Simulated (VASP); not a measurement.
Here is a VASP 6.6.1 calculation.

File INCAR:

```
SYSTEM = CoSi
PREC = Accurate ; ENCUT = 520
EDIFF = 1E-7 ; ISMEAR = 0
SIGMA = 0.05 ; LREAL = .False.
LASPH = .True. ; NELM = 60
ALGO = Normal ; ISIF = 2
LWAVE = .False. ; LCHARG = .False.
GGA = PE ; NBANDS = 36
```

File KPOINTS:

```
regular mesh
0
Gamma
  8 8 8
  0 0 0
```

Contents of POSCAR:

```
CoSi
1.0
    4.4601301093      0.0000000000      0.0000000000
    0.0000000000      4.4601301093      0.0000000000
    0.0000000000      0.0000000000      4.4601301093
Co Si
4 4
Direct
    0.1441353627      0.1441353627      0.1441353627
    0.3558646373      0.8558646373      0.6441353627
    0.6441353627      0.3558646373      0.8558646373
    0.8558646373      0.6441353627      0.3558646373
    0.8429214402      0.8429214402      0.8429214402
    0.6570785598      0.1570785598      0.3429214402
    0.3429214402      0.6570785598      0.1570785598
    0.1570785598      0.3429214402      0.6570785598
```

Potentials or basis: VASP PAW PBE potentials, release 64 (Co, Si).

Run with:

```console
$ cat potpaw_PBE.64/Co/POTCAR potpaw_PBE.64/Si/POTCAR > POTCAR
$ mpirun -np 1 vasp_std > vasp.out
```

Estimate the pressure.

-4.2 GPa.

Estimate the band gap on the k mesh.

zero (bands 26 and 27 overlap by 0.21 eV).

What does it give for the largest force?

0.004 eV/Å.

Forces on the atoms (eV/Å):
```
Co   0.003  0.003  0.003
Co  -0.003 -0.003  0.003
Co   0.003 -0.003 -0.003
Co  -0.003  0.003 -0.003
Si  -0.002 -0.002 -0.002
Si   0.002  0.002 -0.002
Si  -0.002  0.002  0.002
Si   0.002 -0.002  0.002
```

Caveat: the cell stands under tension; the run has no spin polarisation. Spin polarisation is off, so any magnetic state and its effect on volume and gap are missing.

Cost: the PBE single point behind this (8 atoms in its input) took 2.4 min on one MPI rank of Intel Xeon Platinum 8259CL (Skylake/Cascade Lake). The host was shared, so the time is rough.
